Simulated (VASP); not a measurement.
# Al3Au (I4/mmm) in VASP: further runs, part 2 of 3

VASP 6.6.1.

## Step 3: Relaxation of cell and atoms, PBEsol

This run uses another cell than the first one, of 16.64 Å³/atom.

INCAR reads:

```
SYSTEM = Al3Au
  PREC = Accurate
  ENCUT = 600
  EDIFF = 1E-7
  ISMEAR = -1
  SIGMA = 0.05
  LREAL = .False.
  LASPH = .True.
  NELM = 60
  ALGO = Normal
  ISIF = 3
  LWAVE = .False.
  LCHARG = .False.
  GGA = PS
  IBRION = 2
  NSW = 60
  EDIFFG = -0.01
```

KPOINTS reads:

```
regular mesh
0
Gamma
  9 9 9
  0 0 0
```

POSCAR reads:

```
Al3Au
1.0
   -2.0253330000      2.0253330000      4.0566000000
    2.0253330000     -2.0253330000      4.0566000000
    2.0253330000      2.0253330000     -4.0566000000
Au Al
1 3
Direct
    0.0000000000      0.0000000000      0.0000000000
    0.5000000000      0.5000000000      0.0000000000
    0.2500000000      0.7500000000      0.5000000000
    0.7500000000      0.2500000000      0.5000000000
```

Potentials or basis: VASP PAW PBE potentials, release 64 (Au, Al).

Launch:

```
cat potpaw_PBE.64/Au/POTCAR potpaw_PBE.64/Al/POTCAR > POTCAR
mpirun -np 1 vasp_std > vasp.out
```

OUTCAR:

```text
SYSTEM = Al3Au
   PREC = Accurate
   ENCUT = 600
   EDIFF = 1E-7
   ISMEAR = -1
   LREAL = .False.
   LASPH = .True.
   NELM = 60
   ISIF = 3
   GGA = PS
   IBRION = 2
   NSW = 60
   EDIFFG = -0.01

 ion  position               nearest neighbor table
   1  0.000  0.000  0.000-   2 2.86   2 2.86   2 2.86   2 2.86   4 2.87   3 2.87   4 2.87   3 2.87
                             4 2.87   4 2.87   3 2.87   3 2.87
   2  0.500  0.500  0.000-   1 2.86   1 2.86   1 2.86   1 2.86   4 2.87   3 2.87   4 2.87   4 2.87
                             3 2.87   3 2.87   4 2.87   3 2.87
   3  0.250  0.750  0.500-   4 2.86   4 2.86   4 2.86   4 2.86   2 2.87   1 2.87   2 2.87   2 2.87
                             1 2.87   1 2.87   2 2.87   1 2.87
   4  0.750  0.250  0.500-   3 2.86   3 2.86   3 2.86   3 2.86   2 2.87   1 2.87   2 2.87   1 2.87
                             2 2.87   2 2.87   1 2.87   1 2.87

  LATTYP: Found a body centered tetragonal cell.
 ALAT       =     4.0506660000
 C/A-ratio  =     2.0029298886

  Lattice vectors:

 A1 = (  -2.0253330000,   2.0253330000,   4.0566000000)
 A2 = (   2.0253330000,  -2.0253330000,   4.0566000000)
 A3 = (   2.0253330000,   2.0253330000,  -4.0566000000)

Analysis of symmetry for initial positions (statically):
=====================================================================
 Subroutine PRICEL returns:
 Original cell was already a primitive cell.

 Routine SETGRP: Setting up the symmetry group for a
 body centered tetragonal supercell.

 Subroutine GETGRP returns: Found 16 space group operations
 (whereof 16 operations were pure point group operations)
 out of a pool of 16 trial point group operations.

The static configuration has the point symmetry D_4h.

Analysis of symmetry for dynamics (positions and initial velocities):
=====================================================================
 Subroutine PRICEL returns:
 Original cell was already a primitive cell.

[... 150 lines left out ...]

 number of electron      19.9999999 magnetization

 Free energy of the ion-electron system (eV)
  ---------------------------------------------------
  ext. energy  EPLUGINS =         0.00000000
  ---------------------------------------------------
  free energy    TOTEN  =       -16.73946452 eV

  energy without entropy =      -16.72796605  energy(sigma->0) =      -16.73371528

------------------------ aborting loop because EDIFF is reached ----------------------------------------

  FORCE on cell =-STRESS in cart. coord.  units (eV):
  Direction    XX          YY          ZZ          XY          YZ          ZX
  --------------------------------------------------------------------------------------
  -------------------------------------------------------------------------------------
  Total       -1.0479446     -1.0479446     -1.2234843      0.0000000     -0.0000000      0.0000000
  in kB      -25.2251558    -25.2251558    -29.4505857      0.0000000     -0.0000000      0.0000000
  external PRESSURE =     -26.6336324 kB  Pullay stress =       0.0000000 kB
[... 177 lines left out ...]
--------------------------------------- Ionic step        6  -------------------------------------------

 number of electron      20.0000000 magnetization

 Free energy of the ion-electron system (eV)
  ---------------------------------------------------
  ext. energy  EPLUGINS =         0.00000000
  ---------------------------------------------------
  free energy    TOTEN  =       -16.75509515 eV

  energy without entropy =      -16.74425144  energy(sigma->0) =      -16.74967329

 E-fermi :   9.0507     XC(G=0): -11.0483

 val. band max:        9.0504904688   @ k =  -0.1111  -0.3333   0.1111
 cond. band min:       9.0815640251   @ k =   0.4444   0.2222   0.1111
 fundamental gap:      0.0310735563
 Fermi energy:         9.0506838375

 k-point     1 :       0.0000    0.0000    0.0000
  band No.  band energies     occupation
      1      -2.4066      2.00000
      2       2.8124      2.00000
      3       2.8988      2.00000
      4       3.0973      2.00000
      5       3.0973      2.00000
      6       3.6245      2.00000
      7       6.3918      2.00000
      8       9.0293      1.21100
      9       9.0293      1.21100
     10       9.5110      0.00020
     11       9.8356      0.00000
     12       9.8880      0.00000
     13       9.9143      0.00000
     14       9.9143      0.00000
[... 377 lines left out ...]
      1       1.2289      2.00000
      2       1.8374      2.00000
      3       2.4715      2.00000
      4       3.0440      2.00000
      5       3.2600      2.00000
      6       3.9393      2.00000
      7       4.1090      2.00000
      8       4.5854      2.00000
      9       5.0618      2.00000
     10       7.2421      2.00000
     11       7.9019      2.00000
     12      10.9492      0.00000
     13      11.5479      0.00000
     14      13.2327      0.00000

 [... further k-points ...]

------------------------ aborting loop because EDIFF is reached ----------------------------------------

  FORCE on cell =-STRESS in cart. coord.  units (eV):
  Direction    XX          YY          ZZ          XY          YZ          ZX
  --------------------------------------------------------------------------------------
  -------------------------------------------------------------------------------------
  Total        0.0281527      0.0281527      0.0232413      0.0000000     -0.0000000      0.0000000
  in kB        0.6969674      0.6969674      0.5753776      0.0000000     -0.0000000      0.0000000
  external PRESSURE =       0.6564374 kB  Pullay stress =       0.0000000 kB
[... 19 lines left out ...]
  FREE ENERGIE OF THE ION-ELECTRON SYSTEM (eV)
  ---------------------------------------------------
  free  energy   TOTEN  =       -16.7550951475 eV

  energy  without entropy=      -16.7442514356  energy(sigma->0) =      -16.74967329

 reached required accuracy - stopping structural energy minimisation
```

OSZICAR:

```text
N       E                     dE             d eps       ncg     rms          rms(c)
DAV:   1     0.675210822514E+02    0.67521E+02   -0.92902E+03  2100   0.138E+03
DAV:   2    -0.156119720777E+02   -0.83133E+02   -0.78936E+02  2476   0.205E+02
DAV:   3    -0.181915457372E+02   -0.25796E+01   -0.25195E+01  2752   0.338E+01
[... 50 lines left out ...]
       N       E                     dE             d eps       ncg     rms          rms(c)
DAV:   1    -0.167551198011E+02   -0.36804E-04   -0.15074E-03  2508   0.305E-01    0.232E-02
DAV:   2    -0.167551013835E+02    0.18418E-04   -0.21345E-05  2460   0.362E-02    0.125E-02
DAV:   3    -0.167550952308E+02    0.61527E-05   -0.13522E-05  2592   0.286E-02    0.300E-03
DAV:   4    -0.167550951475E+02    0.83269E-07   -0.95232E-07  2298   0.680E-03
   6 F= -.16755095E+02 E0= -.16749673E+02  d E =-.871172E-04
```

CONTCAR:

```text
Al3Au
   1.00000000000000
    -2.0088891370969568    2.0088891370969568    4.0090928232383432
     2.0088891370969568   -2.0088891370969568    4.0090928232383432
     2.0088891370969568    2.0088891370969568   -4.0090928232383432
  Au              Al
     1     3
Direct
     1.0000000000000000    0.0000000000000000    1.0000000000000000
     0.5000000000000000    0.5000000000000000    1.0000000000000000
     0.2500000000000000    0.7500000000000000    0.5000000000000000
     0.7500000000000000    0.2500000000000000    0.5000000000000000

  0.00000000E+00  0.00000000E+00  0.00000000E+00
  0.00000000E+00  0.00000000E+00  0.00000000E+00
  0.00000000E+00  0.00000000E+00  0.00000000E+00
  0.00000000E+00  0.00000000E+00  0.00000000E+00
```

It took 2.9 min on 1 thread of Intel Xeon 6975P-C (Granite Rapids), shared host; peak memory 0.3 GiB.

Results:

```yaml
Free_energy: -16.7551 eV
Relaxed_volume: 16.18 Å³/atom
Relaxed_cell: a = 4.914 Å, b = 4.914 Å, c = 4.914 Å, α = 131.74°, β = 131.74°, γ = 70.65°
Space_group_after_relaxing_to_0.1_Å: I4/mmm (No. 139)
Energy_gained_by_relaxing: 3.9 meV/atom
Ionic_steps: 6
Pressure_after_relaxing: 0.1 GPa
Band_gap_on_the_k_mesh: zero (bands 10 and 11 overlap by 3.11 eV)
```

The path:
| step | energy change (eV) | largest force (eV/Å) | pressure (GPa) | volume (Å³) |
| --- | --- | --- | --- | --- |
| 1 | 0.0000 | 0.0000 | -2.66 | 66.56 |
| 2 | -0.0121 | 0.0000 | 1.38 | 63.93 |
| 3 | -0.0156 | 0.0000 | 0.01 | 64.75 |
| 4 | -0.0155 | 0.0000 | 0.07 | 64.71 |
| 5 | -0.0156 | 0.0000 | 0.07 | 64.72 |
| 6 | -0.0156 | 0.0000 | 0.07 | 64.72 |

Final structure:
```
Au Al
1.0
    -2.00889    2.00889    4.00909
     2.00889   -2.00889    4.00909
     2.00889    2.00889   -4.00909
Au Al
1 3
Direct
  0.00000 0.00000 0.00000
  0.50000 0.50000 0.00000
  0.25000 0.75000 0.50000
  0.75000 0.25000 0.50000
```

Levels at points of the mesh, in eV from the Fermi level:
| k point | band 8 | band 9 | band 10 | band 11 | band 12 | band 13 |
| --- | --- | --- | --- | --- | --- | --- |
| (0.00, 0.00, 0.00) | -0.02 | -0.02 | 0.46 | 0.78 | 0.84 | 0.86 |

Caveat: the PAW data sets were made with another functional, which shifts forces and pressure a little; spin-orbit coupling is left out, which moves the levels of the heavy elements.

## Step 4: Relaxation of cell and atoms, PBEsol, target pressure 2 GPa, at which the enthalpy is minimised

This run uses another cell than the first one, of 16.64 Å³/atom.

INCAR reads:

```
SYSTEM = Al3Au
PREC = Accurate ; ENCUT = 600
EDIFF = 1E-6 ; ISMEAR = -1
SIGMA = 0.05 ; LREAL = .False.
LASPH = .True. ; NELM = 100
ALGO = Fast ; ISIF = 3
LWAVE = .False. ; LCHARG = .False.
GGA = PS ; IBRION = 2
NSW = 60 ; EDIFFG = -0.01
PSTRESS = 20.0
```

KPOINTS is that of step 3.

POSCAR is that of step 3.

Launch:

```
cat potpaw_PBE.64/Au/POTCAR potpaw_PBE.64/Al/POTCAR > POTCAR
mpirun -np 1 vasp_std > vasp.out
```

Run time: 3.1 min. Hardware: 1 thread of Intel Xeon 6975P-C (Granite Rapids), shared host; peak memory 0.3 GiB.

The run converged. Its results:

```
Free energy                                                : -16.7478 eV
Relaxed volume                                             : 15.89 Å³/atom
Relaxed cell                                               : a = 4.884 Å, b = 4.884 Å, c = 4.884 Å, α = 131.73°, β = 131.73°, γ = 70.66°
Space group after relaxing (to 0.1 Å)                      : I4/mmm (No. 139)
Energy change on relaxing (the run minimises the enthalpy) : -2.1 meV/atom
Ionic steps                                                : 7
Pressure after relaxing                                    : 2.0 GPa
Band gap on the k mesh                                     : zero (bands 10 and 11 overlap by 3.09 eV)
```

Step by step:
| step | energy change (eV) | largest force (eV/Å) | pressure (GPa) | volume (Å³) |
| --- | --- | --- | --- | --- |
| 1 | 0.0000 | 0.0000 | -2.68 | 66.56 |
| 2 | 0.0263 | 0.0000 | 5.05 | 61.98 |
| 3 | -0.0083 | 0.0000 | 1.97 | 63.58 |
| 4 | -0.0076 | 0.0000 | 2.09 | 63.52 |
| 5 | -0.0086 | 0.0000 | 1.97 | 63.59 |
| 6 | -0.0088 | 0.0000 | 1.94 | 63.61 |
| 7 | -0.0083 | 0.0000 | 2.01 | 63.57 |

Final structure:
```
CELL_PARAMETERS angstrom
-1.99708 1.99708 3.98468
1.99708 -1.99708 3.98468
1.99708 1.99708 -3.98468
ATOMIC_POSITIONS crystal
Au 0.00000 0.00000 0.00000
Al 0.50000 0.50000 0.00000
Al 0.25000 0.75000 0.50000
Al 0.75000 0.25000 0.50000
```

Levels at points of the mesh, in eV from the Fermi level:
| k point | band 8 | band 9 | band 10 | band 11 | band 12 | band 13 |
| --- | --- | --- | --- | --- | --- | --- |
| (0.00, 0.00, 0.00) | -0.05 | -0.05 | 0.50 | 0.74 | 0.88 | 0.88 |

Caveat: the cell is relaxed towards a set pressure, so the run minimises the enthalpy, not the energy; the PAW data sets were made with another functional, which shifts forces and pressure a little; spin-orbit coupling is left out, which moves the levels of the heavy elements.

[end of part 2 of 3]

The gap in the log of VASP goes by the Fermi energy; the results here count the filled bands.